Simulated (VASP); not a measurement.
Set up this calculation in VASP 6.6.1, as the native input.

- Task: single point
- Functional: PBE
- Potentials or basis: VASP PAW PBE potentials, release 64 (Pt, Te)
- Cutoff: 500 eV
- k mesh: 8 × 8 × 8
- Occupations: fermi-dirac, width 0.05 eV
- Spin: no spin polarisation
- Dipole correction: no
- Further INCAR settings: ALGO = Normal; EDIFF = 1e-06; NBANDS = 15

The structure of TePt lies in POSCAR:

```
TePt
1.0
    3.4865333566      0.0000000000      0.0000000000
    0.0000000000      3.4865333566      0.0000000000
    0.0000000000      0.0000000000      3.4865333566
Pt Te
1 1
Direct
    0.0000000000      0.0000000000      0.0000000000
    0.5000000000      0.5000000000      0.5000000000
```

The input as run:

INCAR

```
SYSTEM = TePt
PREC = Accurate
ENCUT = 500
EDIFF = 1E-6
ISMEAR = -1
SIGMA = 0.05
LREAL = .FALSE.
LASPH = .TRUE.
NELM = 120
ALGO = Normal
ISIF = 2
LWAVE = .FALSE.
LCHARG = .TRUE.
GGA = PE
LELF = .TRUE.
LVHAR = .TRUE.
NBANDS = 15
GGA_COMPAT = .FALSE.
```

KPOINTS

```
Automatic mesh
0
G
  8 8 8
  0 0 0
```

Potentials or basis: VASP PAW PBE potentials, release 64 (Pt, Te).

Launch:

```sh
$ cat potpaw_PBE.64/Pt/POTCAR potpaw_PBE.64/Te/POTCAR > POTCAR
$ mpirun -np 1 vasp_std > vasp.out
```

It gave:

```
Pressure               : -4.7 GPa
Band gap on the k mesh : zero (bands 8 and 9 overlap by 3.52 eV)
```

Caveat: the cell stands under tension; spin-orbit coupling is left out, which moves the levels of the heavy elements.

Run time: 19 s on 1 thread of Intel(R) Xeon(R) Processor (Emerald Rapids), on a shared host, peak memory 0.17 GiB.
